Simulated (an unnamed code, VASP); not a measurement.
**CdTe: VASP beside the unnamed code**

Contents of INCAR:

```
SYSTEM = CdTe
PREC = Accurate
ENCUT = 500
EDIFF = 1E-6
ISMEAR = 0
SIGMA = 0.01
LREAL = .FALSE.
LASPH = .TRUE.
NELM = 120
ALGO = Normal
ISIF = 2
LWAVE = .FALSE.
LCHARG = .FALSE.
GGA = PS
NBANDS = 16
GGA_COMPAT = .FALSE.
```

KPOINTS

```
Automatic mesh
0
G
  6 6 6
  0 0 0
```

File POSCAR:

```
CdTe
1.0
    0.0598912035      3.2564867236      3.2564867236
    3.2564867236      0.0598912035      3.2564867236
    3.2564867236      3.2564867236      0.0598912035
Cd Te
1 1
Direct
    0.0018819961      0.0018819961      0.0018819961
    0.2481180039      0.2481180039      0.2481180039
```

Input for the unnamed code:

```yaml
crystal:
  lattice:
    - [0.0598912035, 3.2564867236, 3.2564867236]
    - [3.2564867236, 0.0598912035, 3.2564867236]
    - [3.2564867236, 3.2564867236, 0.0598912035]
  atoms:
    - { symbol: Cd, position: [0.0018819961, 0.0018819961, 0.0018819961] }
    - { symbol: Te, position: [0.2481180039, 0.2481180039, 0.2481180039] }
basis:
  ecutwfc: 600.0
kpoints:
  mp_grid: { grid: [6, 6, 6] }
  band_path:
    path:
      - [0.0, 0.0, 0.0]
      - [0.0, 0.0, 0.0]
      - [0.5, 0.5, 0.0]
      - [0.0, 0.5, 0.5]
      - [0.5, 0.5, 0.5]
      - [0.0, 0.0, 0.5]
      - [-0.0043169207, 0.0043169207, 0.0]
      - [0.0043169207, -0.0043169207, 0.0]
      - [-0.0043169207, 0.0043169207, 0.0]
      - [0.0043169207, -0.0043169207, 0.0]
    npoints: 1
hamiltonian:
  xc: pbesol
  pseudopotentials: { kind: paw, paw: { folder: soft_1 } }
scf:
  occupations: { method: fixed }
  n_extra_bands: 5
output:
  forces: true
  stress: true
  eigenvalues: true
```

Alike in both runs: task single point; functional PBEsol; k mesh 6 × 6 × 6; no spin polarisation.

```csv
,VASP,unnamed code
version,VASP 6.6.1,unnamed code
potentials or method,"VASP PAW PBE potentials, release 64 (Cd, Te), cutoff 500 eV","scalar-relativistic, plane waves, PAW"
occupations,"gaussian, width 0.01 eV",fixed
valence electrons in the cell,18,36
```

```tsv
	VASP	unnamed code	unnamed code less VASP
gap on the k mesh at the Fermi level (eV)	0.64	0.64	-0.004
least direct gap on the mesh (eV)	0.64	0.64	-0.004
pressure (GPa)	0.9	0.7	-0.17
traceless stress, the component that is largest in VASP (GPa)	-0.38	-0.37	+0.001
```

VASP's potentials were made for PBE, not for PBEsol, and the unnamed code warns of the same on its side. VASP's potentials hold 18 valence electrons a cell and the unnamed code's 36, so a difference there can come from the potentials and not from the codes.

Neither program's run includes spin-orbit coupling.

Time and hardware:

- unnamed code: 3.6 s of wall time on 4 threads of an Intel Xeon Platinum 8375C (Ice Lake), started by `dft run input.yaml --threads 4 --pin off --max-ram 10240MiB --backend cpu --events-out ev --progress --plain --runs-dir out`.

Each run was timed once on a host shared with other jobs, which can slow it. A time includes anything else that the run computed. The unnamed code was a development build. These times show the scale of the cost.
